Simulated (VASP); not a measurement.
Input of a VASP 6.6.1 run:

Contents of INCAR:

```
SYSTEM = TiCo
PREC = Accurate ; ENCUT = 520
EDIFF = 1E-7 ; ISMEAR = -1
SIGMA = 0.05 ; LREAL = .FALSE.
LASPH = .TRUE. ; NELM = 150
ALGO = Normal ; ISIF = 2
LWAVE = .FALSE. ; LCHARG = .TRUE.
ISPIN = 2 ; MAGMOM = 2 1
LORBIT = 11 ; LMAXMIX = 4
GGA = PS ; LELF = .TRUE.
LVHAR = .TRUE. ; NBANDS = 22
```

File KPOINTS:

```
Automatic mesh
0
G
  9 9 9
  0 0 0
```

The input POSCAR:

```
TiCo
1.0
    2.8201074190      0.0000000000      0.0000000000
    0.0000000000      2.8201074190      0.0000000000
    0.0000000000      0.0000000000      2.8201074190
Co Ti
1 1
Direct
    0.5000000000      0.5000000000      0.5000000000
    0.0000000000      0.0000000000      0.0000000000
```

Potentials or basis: VASP PAW PBE potentials, release 64 (Co, Ti_sv).

Run with:

```console
$ cat potpaw_PBE.64/Co/POTCAR potpaw_PBE.64/Ti_sv/POTCAR > POTCAR
$ mpirun -np 1 vasp_std > vasp.out
```

Problem. What does it give for the net moment?

Solution. 0.44 μB per cell.

Problem. Predict the site moments.

Solution. Co +0.42; Ti +0.02 μB.

Problem. Estimate the pressure.

Solution. 29.1 GPa.

Caveat: the cell stands under pressure; the PAW data sets were made with another functional, which shifts forces and pressure a little.

Time and hardware: the PBEsol single point behind this (2 atoms in its input) needed 55 s (wall time) on one MPI rank of Intel Xeon Platinum 8259CL (Skylake/Cascade Lake). The host was shared with other jobs.
